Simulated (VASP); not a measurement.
# Ir4O in VASP: a series of runs

Ir4O is run at these levels: PBE; tasks: single point, relaxation of the atoms.

Everything below comes from runs of VASP 6.6.1. Logs are shortened: lines on timing, memory, paths and dates and some standing lists are left out, and cuts for length are marked.

**1. The cell of the first run**

The cell holds a slab with vacuum, 5 atoms: a = 2.737 Å, b = 3.870 Å, c = 19.460 Å, α = 90.00°, β = 90.00°, γ = 90.00°.

**2. Single point, PBE**

INCAR reads:

```
ALGO = Normal
DIPOL = 0.5 0.5 0.343
EDIFF = 1E-7
ENCUT = 520
GGA = PE
IDIPOL = 3
ISIF = 2
ISMEAR = 0
LASPH = T
LCHARG = F
LDIPOL = T
LREAL = F
LWAVE = F
NBANDS = 29
NELM = 100
PREC = Accurate
SIGMA = 0.1
```

KPOINTS reads:

```
k-points
0
Gamma
  10 7 1
```

POSCAR reads:

```
Ir4O
1.0
    2.7367600872      0.0000000000      0.0000000000
    0.0000000000      3.8703632323      0.0000000000
    0.0000000000      0.0000000000     19.4599433740
Ir O
4 1
Direct
    0.5000000000      0.5000000000      0.2055504440
    0.0000000000      0.0000000000      0.2758682253
    0.5000000000      0.5000000000      0.3454282602
    0.0000000000      0.0000000000      0.4090424736
    0.5000000000      0.1250000000      0.4768814214
```

Potentials or basis: VASP PAW PBE potentials, release 64 (Ir, O).

Run with:

```bash
$ cat potpaw_PBE.64/Ir/POTCAR potpaw_PBE.64/O/POTCAR > POTCAR
$ mpirun -np 1 vasp_std > vasp.out
```

OUTCAR:

```text
EDIFF = 1E-7
   ENCUT = 520
   GGA = PE
   ISIF = 2
   ISMEAR = 0
   LASPH = T
   LREAL = F
   NELM = 100
   PREC = Accurate

 ion  position               nearest neighbor table
   1  0.500  0.500  0.206-   3 2.72   2 2.74   2 2.74   2 2.74   2 2.74
   2  0.000  0.000  0.276-   4 2.59   3 2.73   3 2.73   3 2.73   3 2.73   1 2.74   1 2.74   1 2.74
                             1 2.74
   3  0.500  0.500  0.345-   4 2.67   4 2.67   4 2.67   4 2.67   1 2.72   2 2.73   2 2.73   2 2.73
                             2 2.73
   4  0.000  0.000  0.409-   5 1.96   5 1.96   2 2.59   3 2.67   3 2.67   3 2.67   3 2.67
   5  0.500  0.125  0.477-   4 1.96   4 1.96

  LATTYP: Found a simple orthorhombic cell.
 ALAT       =     2.7367600872
 B/A-ratio  =     1.4142135624
 C/A-ratio  =     7.1105770159

  Lattice vectors:

 A1 = (   2.7367600872,   0.0000000000,   0.0000000000)
 A2 = (   0.0000000000,   3.8703632323,   0.0000000000)
 A3 = (   0.0000000000,   0.0000000000,  19.4599433740)

Analysis of symmetry for initial positions (statically):
=====================================================================
 Subroutine PRICEL returns:
 Original cell was already a primitive cell.

 Routine SETGRP: Setting up the symmetry group for a
 simple orthorhombic supercell.

 Subroutine GETGRP returns: Found  2 space group operations
 (whereof  2 operations were pure point group operations)
 out of a pool of  8 trial point group operations.

The static configuration has the point symmetry C_1h.

Analysis of symmetry for dynamics (positions and initial velocities):
=====================================================================
 Subroutine PRICEL returns:
 Original cell was already a primitive cell.

 Routine SETGRP: Setting up the symmetry group for a
 simple orthorhombic supercell.

 Subroutine GETGRP returns: Found  2 space group operations
 (whereof  2 operations were pure point group operations)
 out of a pool of  8 trial point group operations.

The dynamic configuration has the point symmetry C_1h.

 Subroutine INISYM returns: Found  2 space group operations
 (whereof  2 operations are pure point group operations),
 and found     1 'primitive' translations

----------------------------------------------------------------------------------------

[... 101 lines left out ...]
   IBRION =     -1    ionic relax: 0-MD 1-quasi-New 2-CG
   NFREE  =      0    steps in history (QN), initial steepest desc. (CG)
   ISIF   =      2    stress and relaxation
   ISYM   =      2    0-nonsym 1-usesym 2-fastsym
   POTIM  = 0.5000    time-step for ionic-motion
   TEBEG  =    0.0;   TEEND  =   0.0 temperature during run
   PSTRESS=    0.0 pullay stress
   NELECT =      42.0000    total number of electrons
   NUPDOWN=      -1.0000    fix difference up-down
   EMIN   =  10.00;   EMAX   =-10.00  energy-range for DOS
   EFERMI =   0.00;   METHOD = LEGACY
   ISMEAR =     0;   SIGMA  =   0.10  broadening in eV -4-tet -1-fermi 0-gaus
   EFERMI_NEDOS =   21; number of points for ismear=-14 and -15
   IALGO  =     38    algorithm
   IMIX   =      4    mixing-type and parameters
     AMIX     =   0.40;   BMIX     =  1.00
     AMIX_MAG =   1.60;   BMIX_MAG =  1.00
  volume/ion in A,a.u.               =      41.22       278.20
  Fermi-wavevector in a.u.,A,eV,Ry     =   0.963344  1.820456 12.626629  0.928031
  Thomas-Fermi vector in A             =   2.092881
   LORBIT       =      0    0 simple, 1 ext, 2 COOP (PROOUT), +10 PAW based schemes
   GGA     = PE    functional components
   LHFCALC =     F    Hartree Fock is set to
   AEXX    =    0.0000 exact exchange contribution
   IVDW    =     0    specifies the selected vdW correction
   LEPSILON=     F    determine dielectric tensor
   LRPA    =     F    only Hartree local field effects (RPA)
 non-spin polarized calculation
 Gauss-broadening in eV      SIGMA  =   0.10
  energy-cutoff  :      520.00
  volume of cell :      206.12
 maximum number of plane-waves:      5602
   NGX = 11   NGY = 15   NGZ = 73

 dipolmoment           0.000000      0.000000     -0.001554 electrons x Angstroem

 number of electron      41.9999995 magnetization

 dipolmoment           0.000000      0.000000      0.103451 electrons x Angstroem

 Free energy of the ion-electron system (eV)
  ---------------------------------------------------
  ext. energy  EPLUGINS =         0.00000000
  ---------------------------------------------------
  free energy    TOTEN  =       -37.92312772 eV

  energy without entropy =      -37.88288580  energy(sigma->0) =      -37.90300676

 E-fermi :  -1.2024     XC(G=0):  -5.2823

 val. band max:       -1.2034436916   @ k =   0.2000   0.2857   0.0000
 cond. band min:      -1.1950521590   @ k =   0.0000   0.2857   0.0000
 fundamental gap:      0.0083915325
 Fermi energy:        -1.2023617818

 k-point     1 :       0.0000    0.0000    0.0000
  band No.  band energies     occupation
      1     -20.1895      2.00000
      2     -10.7973      2.00000
      3      -8.7606      2.00000
      4      -8.0114      2.00000
      5      -7.6737      2.00000
      6      -6.9238      2.00000
[... 757 lines left out ...]
     28       5.2232      0.00000
     29       5.9182      0.00000

------------------------ aborting loop because EDIFF is reached ----------------------------------------

 vacuum level on the upper side and lower side of the slab       (xc-potential included)         0.852        -0.890

  FORCE on cell =-STRESS in cart. coord.  units (eV):
  Direction    XX          YY          ZZ          XY          YZ          ZX
  --------------------------------------------------------------------------------------
  -------------------------------------------------------------------------------------
  Total       -5.6531675     -1.4782945      1.6779076      0.0000000     -0.3077357      0.0000000
  in kB      -43.9412505    -11.4905686     13.0421320      0.0000000     -2.3919853      0.0000000
  external PRESSURE =     -14.1298957 kB  Pullay stress =       0.0000000 kB

 VOLUME and BASIS-vectors are now :
 -----------------------------------------------------------------------------
  energy-cutoff  :      520.00
  volume of cell :      206.12
      direct lattice vectors                 reciprocal lattice vectors
     2.736760087  0.000000000  0.000000000     0.365395566  0.000000000  0.000000000
     0.000000000  3.870363232  0.000000000     0.000000000  0.258373682  0.000000000
     0.000000000  0.000000000 19.459943374     0.000000000  0.000000000  0.051387611

 POSITION                                       TOTAL-FORCE (eV/Angst)
 -----------------------------------------------------------------------------------
      1.36838      1.93518      4.00000         0.000000     -0.062772      0.912256
      0.00000      0.00000      5.36838         0.000000     -0.284897     -1.398621
      1.36838      1.93518      6.72201         0.000000      0.442649     -1.150545
      0.00000      0.00000      7.95994         0.000000      0.471019      1.413121
      1.36838      0.48380      9.28009         0.000000     -0.566000      0.223789
 -----------------------------------------------------------------------------------
    total drift:                               -0.000000     -0.000006     -0.000555

  FREE ENERGIE OF THE ION-ELECTRON SYSTEM (eV)
  ---------------------------------------------------
  free  energy   TOTEN  =       -37.9231277195 eV

  energy  without entropy=      -37.8828858017  energy(sigma->0) =      -37.90300676

 vacuum level on the upper side and lower side of the slab         5.723         3.955
```

Wall time 2.2 min (1 thread of AMD EPYC 9R45 (Zen 5), shared host); peak memory 0.33 GiB.

Results:

```
Free energy            : -37.9231 eV
Largest force          : 1.490 eV/Å
Band gap on the k mesh : zero (bands 21 and 22 overlap by 0.75 eV)
```

Forces in eV/Å, atoms in the order of the input:
```
Ir   0.000 -0.063  0.912
Ir   0.000 -0.285 -1.399
Ir   0.000  0.443 -1.151
Ir   0.000  0.471  1.413
O    0.000 -0.566  0.224
```

Levels at points of the mesh, in eV from the Fermi level:
| k point | band 17 | band 18 | band 19 | band 20 | band 21 | band 22 | band 23 | band 24 | band 25 | band 26 |
| --- | --- | --- | --- | --- | --- | --- | --- | --- | --- | --- |
| (0.00, 0.00, 0.00) | -1.87 | -1.65 | -1.35 | -0.80 | -0.10 | 0.04 | 0.20 | 0.43 | 1.16 | 1.99 |
| (0.50, 0.00, 0.00) | -0.39 | -0.13 | 0.09 | 0.14 | 0.57 | 0.94 | 1.07 | 1.42 | 2.41 | 2.92 |

Caveat: spin-orbit coupling is left out, which moves the levels of the heavy elements.

**3. Single point, PBE**

INCAR reads:

```
PREC = Accurate
ENCUT = 520
EDIFF = 1E-6
ISMEAR = 0
SIGMA = 0.1
LREAL = False
LASPH = True
NELM = 100
ALGO = Normal
ISIF = 2
LWAVE = False
LCHARG = False
LDIPOL = True
IDIPOL = 3
DIPOL = 0.5 0.5 0.337
GGA = PE
NBANDS = 29
```

KPOINTS reads:

```
Automatic mesh
0
Gamma
  10 7 1
```

Edit POSCAR of step 2 so:

```diff
@@ -12,2 +12,2 @@
     0.0000000000      0.0000000000      0.4090424736
-    0.5000000000      0.1250000000      0.4768814214
+    0.5000000000      0.3750000000      0.4471256912
```

Potentials or basis: VASP PAW PBE potentials, release 64 (Ir, O).

Run with:

```bash
$ cat potpaw_PBE.64/Ir/POTCAR potpaw_PBE.64/O/POTCAR > POTCAR
$ mpirun -np 1 vasp_std > vasp.out
```

It took 2.1 min on 1 thread of AMD EPYC 9R45 (Zen 5), shared host; peak memory 0.33 GiB.

Results (log left out):

```yaml
Free_energy: -37.3188 eV
Largest_force: 2.392 eV/Å
Band_gap_on_the_k_mesh: zero (bands 21 and 22 overlap by 0.78 eV)
```

Forces on the atoms (eV/Å):
```
Ir   0.000 -0.077  1.638
Ir   0.000 -0.562 -2.325
Ir   0.000  1.158 -0.590
Ir   0.000  0.634  1.132
O    0.000 -1.153  0.145
```

Levels at points of the mesh, in eV from the Fermi level:
| k point | band 19 | band 20 | band 21 | band 22 | band 23 | band 24 |
| --- | --- | --- | --- | --- | --- | --- |
| (0.00, 0.00, 0.00) | -1.30 | -0.86 | -0.53 | -0.13 | 0.19 | 0.82 |
| (0.50, 0.00, 0.00) | -0.03 | 0.36 | 0.45 | 0.90 | 1.18 | 1.28 |

Caveat: spin-orbit coupling is left out, which moves the levels of the heavy elements.

**4. Relaxation of the atoms, PBE**

INCAR reads:

```
SYSTEM = Ir4O
PREC     = Accurate       ! precision mode
ENCUT    = 520            ! plane-wave cutoff, eV
EDIFF    = 1E-7           ! SCF threshold, eV
ISMEAR   = 0              ! smearing method
SIGMA    = 0.1            ! smearing width, eV
LREAL    = .FALSE.        ! projectors in reciprocal space
LASPH    = .TRUE.         ! aspherical terms in the spheres
NELM     = 80             ! most SCF steps
ALGO     = Normal         ! electronic algorithm
ISIF     = 2              ! what is computed and relaxed
LWAVE    = .FALSE.        ! write WAVECAR
LCHARG   = .FALSE.        ! write CHGCAR
LDIPOL   = .TRUE.       
IDIPOL   = 3            
DIPOL    = 0.5 0.5 0.341
GGA      = PE             ! functional
IBRION   = 2              ! ionic algorithm
NSW      = 36             ! ionic steps
EDIFFG   = -0.025         ! ionic threshold
```

KPOINTS reads:

```
regular mesh
0
G
  10 7 1
  0 0 0
```

POSCAR reads:

```
Ir4O
1.0
    2.7367600872      0.0000000000      0.0000000000
    0.0000000000      3.8703632323      0.0000000000
    0.0000000000      0.0000000000     19.4599433730
Ir O
4 1
Selective dynamics
Direct
    0.5000000000      0.5000000000      0.2055504440  F F F
    0.0000000000      0.0000000000      0.2758682254  F F F
    0.5000000000      0.5000000000      0.3454282605  F F F
    0.0000000000      0.0000000000      0.4090424736  F F F
    0.5000000000      0.1250000000      0.4674949985  F F T
```

Run with:

```bash
$ cat potpaw_PBE.64/Ir/POTCAR potpaw_PBE.64/O/POTCAR > POTCAR
$ mpirun -np 1 vasp_std > vasp.out
```

Run time: 23 min. Hardware: 1 thread of Intel Xeon (Emerald Rapids), shared host; peak memory 0.37 GiB.

The run converged. Its results:

| Quantity | Value |
| --- | --- |
| Free energy | -37.9243 eV |
| Energy gained by relaxing | 90.6 meV/atom |
| Ionic steps | 17 |
| Band gap on the k mesh | zero (bands 21 and 22 overlap by 0.75 eV) |

The path:
| step | energy change (eV) | largest force on free atoms (eV/Å) | pressure (GPa) |
| --- | --- | --- | --- |
| 1 | 0.0000 | 4.8966 | 2.25 |
| 2 | -0.4337 | 0.8752 | -2.20 |
| 3 | -0.4531 | 0.0251 | -1.59 |
| 4 | -0.4530 | 0.0580 | -1.53 |
| 5 | -0.4530 | 0.0578 | -1.53 |
| 6 | -0.4530 | 0.0554 | -1.53 |
| 7 | -0.4530 | 0.0559 | -1.53 |
| 8 | -0.4530 | 0.0553 | -1.53 |
| 9 | -0.4530 | 0.0553 | -1.53 |
| 10 | -0.4530 | 0.0552 | -1.53 |
| 11 | -0.4530 | 0.0550 | -1.53 |
| 12 | -0.4530 | 0.0543 | -1.54 |
| 13 | -0.4530 | 0.0529 | -1.54 |
| 14 | -0.4530 | 0.0503 | -1.54 |
| 15 | -0.4530 | 0.0453 | -1.54 |
| 16 | -0.4530 | 0.0348 | -1.55 |
| 17 | -0.4531 | 0.0138 | -1.56 |

Final structure:
```xyz
5
Lattice="2.7368 0.0000 0.0000 0.0000 3.8704 0.0000 0.0000 0.0000 19.4599" Properties=species:S:1:pos:R:3 pbc="T T T"
Ir    1.3684    1.9352    4.0000
Ir    0.0000    0.0000    5.3684
Ir    1.3684    1.9352    6.7220
Ir    0.0000    0.0000    7.9599
O     1.3684    0.4838    9.2897
```

Levels at points of the mesh, in eV from the Fermi level:
```csv
k point,band 19,band 20,band 21,band 22,band 23,band 24
"(0.00, 0.00, 0.00)",-1.35,-0.81,-0.09,0.04,0.20,0.42
"(0.50, 0.00, 0.00)",0.10,0.14,0.57,0.94,1.07,1.42
```

Caveat: spin-orbit coupling is left out, which moves the levels of the heavy elements.

**5. Summary**

```tsv
task	cell	atoms held fixed (from 0)	atoms held along some axes (from 0)	gap on the mesh (eV)	largest force (eV/Å)
single point	as given, atomic positions A	-	-	none	1.49
single point	as given, atomic positions B	-	-	none	2.39
relaxation of the atoms	atoms relaxed, atomic positions C	[0, 1, 2, 3]	atom 4 along a and b	none	-
```

Alike in all rows: level PBE; potentials or basis VASP PAW PBE potentials, release 64 (Ir, O); no spin polarisation; k mesh 10 × 7 × 1; cutoff (eV) 520; smearing gaussian 0.1 eV.

Caveats: spin-orbit coupling is left out, which moves the levels of the heavy elements.

Total energies depend on the potentials used, so only differences within one code and one set of settings carry meaning.

The gap in the log of VASP goes by the Fermi energy; the results here count the filled bands.